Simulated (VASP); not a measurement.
Set up this calculation in VASP 6.6.1, as the native input.

- Task: single point
- Functional: PBE
- Dispersion: D3(BJ)
- Potentials or basis: VASP PAW PBE potentials, release 64 (C)
- Cutoff: 520 eV
- k mesh: 15 × 15 × 1
- Occupations: gaussian, width 0.1 eV
- Spin: no spin polarisation
- Dipole correction: yes
- Further INCAR settings: ALGO = Normal; EDIFF = 1e-06; NBANDS = 16; NELMDL = -8

The structure of C lies in POSCAR:

```
C
1.0
    2.4657005876      0.0000000000      0.0000000000
   -1.2328502938      2.1353593470      0.0000000000
    0.0000000000      0.0000000000     17.5000000000
C
4
Direct
    0.3333333333      0.6666666667      0.2571428571
    0.6666666667      0.3333333333      0.2571428571
    0.3333333333      0.6666666667      0.5148571429
    0.0000000000      1.0000000000      0.5148571429
```

One way to write it, as run:

INCAR

```
PREC     = Accurate       # precision mode
ENCUT    = 520            # plane-wave cutoff, eV
EDIFF    = 1E-6           # SCF threshold, eV
ISMEAR   = 0              # smearing method
SIGMA    = 0.1            # smearing width, eV
LREAL    = False          # projectors in reciprocal space
LASPH    = True           # aspherical terms in the spheres
NELM     = 120            # most SCF steps
ALGO     = Normal         # electronic algorithm
ISIF     = 2              # what is computed and relaxed
LWAVE    = False          # write WAVECAR
LCHARG   = True           # write CHGCAR
LDIPOL   = True         
IDIPOL   = 3            
DIPOL    = 0.5 0.5 0.386
GGA      = PE             # functional
IVDW     = 12             # dispersion correction
LELF     = True           # ELF
LVHAR    = True         
LVACPOTAV= True         
NBANDS   = 16             # bands
GGA_COMPAT= False        
NELMDL   = -8
```

KPOINTS

```
regular mesh
0
Gamma
  15 15 1
```

Potentials or basis: VASP PAW PBE potentials, release 64 (C).

The run is started by

```bash
$ cat potpaw_PBE.64/C/POTCAR > POTCAR
$ mpirun -np 1 vasp_std > vasp.out
```

Results of the run:

```
Largest force              : 0.021 eV/Å
Band gap on the k mesh     : zero (filled and empty bands touch)
Dispersion energy per atom : -0.100 eV
```

It took 72 s on 1 thread of AMD EPYC (Zen 3) (shared host), peak memory 0.18 GiB.
